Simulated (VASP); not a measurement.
# CdO (Fm-3m) in VASP: notebook, part 2 of 2

VASP 6.6.1. Earlier steps stand in the parts before.

## (3) Single point, r2SCAN

File POSCAR:

```
CdO
1.0
    0.0000000000      2.3478000000      2.3478000000
    2.3478000000      0.0000000000      2.3478000000
    2.3478000000      2.3478000000      0.0000000000
Cd O
1 1
Direct
    0.0000000000      0.0000000000      0.0000000000
    0.5000000000      0.5000000000      0.5000000000
```

File INCAR.step1:

```
SYSTEM = CdO
ALGO = Normal
EDIFF = 1E-5
ENCUT = 660
GGA = PE
GGA_COMPAT = .False.
ISMEAR = 0
LASPH = .True.
LCHARG = .False.
LREAL = .False.
LWAVE = .True.
NBANDS = 16
NELM = 120
PREC = Accurate
SIGMA = 0.01
```

File INCAR.step2:

```
SYSTEM = CdO
ALGO = Normal
EDIFF = 1E-6
ENCUT = 660
GGA_COMPAT = .False.
ISIF = 2
ISMEAR = 0
ISTART = 1
LASPH = .True.
LCHARG = .False.
LMIXTAU = .True.
LREAL = .False.
LWAVE = .False.
METAGGA = R2SCAN
NBANDS = 16
NELM = 120
PREC = Accurate
SIGMA = 0.01
```

File KPOINTS:

```
k-points
0
Gamma
  7 7 7
  0 0 0
```

Potentials or basis: VASP PAW PBE potentials, release 64 (Cd, O).

Command:

```sh
$ cat potpaw_PBE.64/Cd/POTCAR potpaw_PBE.64/O/POTCAR > POTCAR
$ cp INCAR.step1 INCAR
$ mpirun -np 1 vasp_std > vasp.out
$ cp INCAR.step2 INCAR
$ mpirun -np 1 vasp_std > vasp.out
```

OUTCAR:

```text
SYSTEM = CdO
   EDIFF = 1E-6
   ENCUT = 660
   ISIF = 2
   ISMEAR = 0
   ISTART = 1
   LASPH = .True.
   LREAL = .False.
   METAGGA = R2SCAN
   NELM = 120
   PREC = Accurate

 ion  position               nearest neighbor table
   1  0.000  0.000  0.000-   2 2.35   2 2.35   2 2.35   2 2.35   2 2.35   2 2.35
   2  0.500  0.500  0.500-   1 2.35   1 2.35   1 2.35   1 2.35   1 2.35   1 2.35

  LATTYP: Found a face centered cubic cell.
 ALAT       =     4.6956000000

  Lattice vectors:

 A1 = (   0.0000000000,   2.3478000000,   2.3478000000)
 A2 = (   2.3478000000,   0.0000000000,   2.3478000000)
 A3 = (   2.3478000000,   2.3478000000,   0.0000000000)

Analysis of symmetry for initial positions (statically):
=====================================================================
 Subroutine PRICEL returns:
 Original cell was already a primitive cell.

 Routine SETGRP: Setting up the symmetry group for a
 face centered cubic supercell.

 Subroutine GETGRP returns: Found 48 space group operations
 (whereof 48 operations were pure point group operations)
 out of a pool of 48 trial point group operations.

The static configuration has the point symmetry O_h .
[... 155 lines left out ...]

 E-fermi :   1.7522     XC(G=0): -12.3414

 val. band max:        1.6753954154   @ k =   0.4286   0.0000   0.0000
 cond. band min:       1.8166419462   @ k =   0.0000   0.0000   0.0000
 fundamental gap:      0.1412465308
 Fermi energy:         1.7521520232

 k-point     1 :       0.0000    0.0000    0.0000
  band No.  band energies     occupation
      1     -16.5797      2.00000
      2      -5.1382      2.00000
      3      -5.1382      2.00000
      4      -5.1382      2.00000
      5      -4.8198      2.00000
      6      -4.8198      2.00000
[... 357 lines left out ...]
      3      -5.2681      2.00000
      4      -5.1576      2.00000
      5      -4.5077      2.00000
      6      -4.3475      2.00000
[... 8 lines left out ...]
     15      22.5417      0.00000
     16      28.0903      0.00000

------------------------ aborting loop because EDIFF is reached ----------------------------------------

  FORCE on cell =-STRESS in cart. coord.  units (eV):
  Direction    XX          YY          ZZ          XY          YZ          ZX
  --------------------------------------------------------------------------------------
  -------------------------------------------------------------------------------------
  Total        0.4144652      0.4144652      0.4144652     -0.0000000      0.0000000     -0.0000000
  in kB       25.6557893     25.6557893     25.6557893     -0.0000000      0.0000000     -0.0000000
  external PRESSURE =      25.6557893 kB  Pullay stress =       0.0000000 kB

 VOLUME and BASIS-vectors are now :
 -----------------------------------------------------------------------------
  energy-cutoff  :      660.00
  volume of cell :       25.88
      direct lattice vectors                 reciprocal lattice vectors
     0.000000000  2.347800000  2.347800000    -0.212965329  0.212965329  0.212965329
     2.347800000  0.000000000  2.347800000     0.212965329 -0.212965329  0.212965329
     2.347800000  2.347800000  0.000000000     0.212965329  0.212965329 -0.212965329

 POSITION                                       TOTAL-FORCE (eV/Angst)
 -----------------------------------------------------------------------------------
      0.00000      0.00000      0.00000        -0.000000      0.000000     -0.000000
      2.34780      2.34780      2.34780         0.000000     -0.000000      0.000000
 -----------------------------------------------------------------------------------
    total drift:                                0.000000      0.000000      0.000000

  FREE ENERGIE OF THE ION-ELECTRON SYSTEM (eV)
  ---------------------------------------------------
  free  energy   TOTEN  =       -28.5593833890 eV

  energy  without entropy=      -28.5593833890  energy(sigma->0) =      -28.55938339
```

OUTCAR.step1:

```text
SYSTEM = CdO
   EDIFF = 1E-5
   ENCUT = 660
   GGA = PE
   ISMEAR = 0
   LASPH = .True.
   LREAL = .False.
[... 593 lines left out ...]
      0.00000      0.00000      0.00000         0.000000     -0.000000      0.000000
      2.34780      2.34780      2.34780        -0.000000      0.000000     -0.000000
 -----------------------------------------------------------------------------------
    total drift:                                0.000000      0.000000      0.000000

  FREE ENERGIE OF THE ION-ELECTRON SYSTEM (eV)
  ---------------------------------------------------
  free  energy   TOTEN  =        -7.6968546359 eV

  energy  without entropy=       -7.6967733212  energy(sigma->0) =       -7.69681398
```

OSZICAR.step1:

```text
N       E                     dE             d eps       ncg     rms          rms(c)
DAV:   1     0.134125221714E+03    0.13413E+03   -0.12089E+04   688   0.141E+03
DAV:   2    -0.562394239104E+01   -0.13975E+03   -0.12670E+03   752   0.318E+02
DAV:   3    -0.949610851223E+01   -0.38722E+01   -0.38656E+01   776   0.578E+01
DAV:   4    -0.950635905994E+01   -0.10251E-01   -0.10250E-01   832   0.285E+00
DAV:   5    -0.950639056648E+01   -0.31507E-04   -0.31506E-04   760   0.138E-01    0.106E+01
DAV:   6    -0.775287968141E+01    0.17535E+01   -0.48297E+00   840   0.378E+01    0.932E+00
DAV:   7    -0.771654196347E+01    0.36338E-01   -0.69803E-01   656   0.806E+00    0.476E+00
DAV:   8    -0.770026075056E+01    0.16281E-01   -0.97757E-02   672   0.278E+00    0.735E-01
DAV:   9    -0.769673434795E+01    0.35264E-02   -0.79839E-03   800   0.940E-01    0.111E-01
DAV:  10    -0.769682389168E+01   -0.89544E-04   -0.81852E-04   688   0.305E-01    0.399E-02
DAV:  11    -0.769685896769E+01   -0.35076E-04   -0.59532E-05   744   0.778E-02    0.212E-02
DAV:  12    -0.769685463593E+01    0.43318E-05   -0.10662E-05   488   0.340E-02
   1 F= -.76968546E+01 E0= -.76968140E+01  d E =-.813147E-04
```

Wall time 92 s (1 thread of Intel Xeon 8259CL, shared host); peak memory 0.16 GiB.

Results:

* Free energy: -28.5594 eV
* Pressure: 2.6 GPa
* Band gap on the k mesh: 0.14 eV (least direct gap 1.44 eV)

Caveat: semilocal functionals underestimate gaps, and a narrow one can read as zero; the PAW data sets were made with another functional, which shifts forces and pressure a little; an odd mesh through Γ misses points on the zone boundary, where band edges can lie.

## (4) Single point, r2SCAN

POSCAR is that of step 3.

File INCAR.step1:

```
SYSTEM = CdO
  ALGO = Normal
  EDIFF = 1E-5
  ENCUT = 660
  GGA = PE
  GGA_COMPAT = .FALSE.
  ISMEAR = -1
  LASPH = .TRUE.
  LCHARG = .FALSE.
  LREAL = .FALSE.
  LWAVE = .TRUE.
  NBANDS = 16
  NELM = 120
  PREC = Accurate
  SIGMA = 0.003
```

File INCAR.step2:

```
SYSTEM = CdO
  ALGO = Normal
  EDIFF = 1E-6
  ENCUT = 660
  GGA_COMPAT = .FALSE.
  ISIF = 2
  ISMEAR = -1
  ISTART = 1
  LASPH = .TRUE.
  LCHARG = .FALSE.
  LMIXTAU = .TRUE.
  LREAL = .FALSE.
  LWAVE = .FALSE.
  METAGGA = R2SCAN
  NBANDS = 16
  NELM = 120
  PREC = Accurate
  SIGMA = 0.003
```

File KPOINTS:

```
k-points
0
G
  7 7 7
  0 0 0
```

Command:

```sh
$ cat potpaw_PBE.64/Cd/POTCAR potpaw_PBE.64/O/POTCAR > POTCAR
$ cp INCAR.step1 INCAR
$ mpirun -np 1 vasp_std > vasp.out
$ cp INCAR.step2 INCAR
$ mpirun -np 1 vasp_std > vasp.out
```

Run time: 97 s. Hardware: 1 thread of Intel Xeon 8259CL, shared host; peak memory 0.17 GiB.

Results (log left out):

| Quantity | Value |
| --- | --- |
| Free energy | -28.5594 eV |
| Pressure | 2.6 GPa |
| Band gap on the k mesh | 0.14 eV (least direct gap 1.44 eV) |

Levels at points of the mesh, in eV from the valence-band top:
| k point | band 6 | band 7 | band 8 | band 9 | band 10 | band 11 | band 12 | band 13 |
| --- | --- | --- | --- | --- | --- | --- | --- | --- |
| (0.00, 0.00, 0.00) | -6.50 | -1.30 | -1.30 | -1.30 | 0.14 | 15.78 | 17.85 | 17.85 |

Caveat: semilocal functionals underestimate gaps, and a narrow one can read as zero; the PAW data sets were made with another functional, which shifts forces and pressure a little; an odd mesh through Γ misses points on the zone boundary, where band edges can lie.

## (5) Single point, r2SCAN

POSCAR is that of step 4.

File INCAR.step1:

```
SYSTEM = CdO
ALGO = Normal
EDIFF = 1E-5
ENCUT = 660
GGA = PE
GGA_COMPAT = .False.
ISMEAR = -1
LASPH = .True.
LCHARG = .False.
LREAL = .False.
LWAVE = .True.
NBANDS = 16
NELM = 120
PREC = Accurate
SIGMA = 0.1
```

File INCAR.step2:

```
SYSTEM = CdO
ALGO = Normal
EDIFF = 1E-6
ENCUT = 660
GGA_COMPAT = .False.
ISIF = 2
ISMEAR = -1
ISTART = 1
LASPH = .True.
LCHARG = .False.
LMIXTAU = .True.
LREAL = .False.
LWAVE = .False.
METAGGA = R2SCAN
NBANDS = 16
NELM = 120
PREC = Accurate
SIGMA = 0.1
```

File KPOINTS:

```
k-points
0
Gamma
  7 7 7
  0 0 0
```

Command:

```sh
$ cat potpaw_PBE.64/Cd/POTCAR potpaw_PBE.64/O/POTCAR > POTCAR
$ cp INCAR.step1 INCAR
$ mpirun -np 1 vasp_std > vasp.out
$ cp INCAR.step2 INCAR
$ mpirun -np 1 vasp_std > vasp.out
```

It took 1.7 min on 1 thread of Intel Xeon 8259CL, shared host; peak memory 0.16 GiB.

Results (log left out):

- Free energy: -28.5614 eV
- Pressure: 2.6 GPa
- Band gap on the k mesh: 0.15 eV (least direct gap 1.44 eV)

Levels at points of the mesh, in eV from the valence-band top:
```
           k point  band 6  band 7  band 8  band 9  band 10  band 11  band 12  band 13
(0.00, 0.00, 0.00)   -6.49   -1.30   -1.30   -1.30     0.15    15.79    17.86    17.86
```

Caveat: the smearing spreads over this small gap; semilocal functionals underestimate gaps, and a narrow one can read as zero; the PAW data sets were made with another functional, which shifts forces and pressure a little; an odd mesh through Γ misses points on the zone boundary, where band edges can lie.

## (6) The runs side by side

```tsv
smearing	gap on the mesh (eV)	pressure (GPa)
fermi-dirac 0.1 eV	0.15	2.6
gaussian 0.01 eV	0.14	2.6
fermi-dirac 0.003 eV	0.14	2.6
```

Alike in all rows: task single point; level r2SCAN; potentials or basis VASP PAW PBE potentials, release 64 (Cd, O); no spin polarisation; cell as given; k mesh 7 × 7 × 7; cutoff (eV) 660.

Caveats: semilocal functionals underestimate gaps, and a narrow one can read as zero; the PAW data sets were made with another functional, which shifts forces and pressure a little; an odd mesh through Γ misses points on the zone boundary, where band edges can lie; the smearing spreads over this small gap (at least some runs).

Absolute energies hang on the potentials; compare differences alone.

The gap in the log of VASP goes by the Fermi energy; the results here count the filled bands.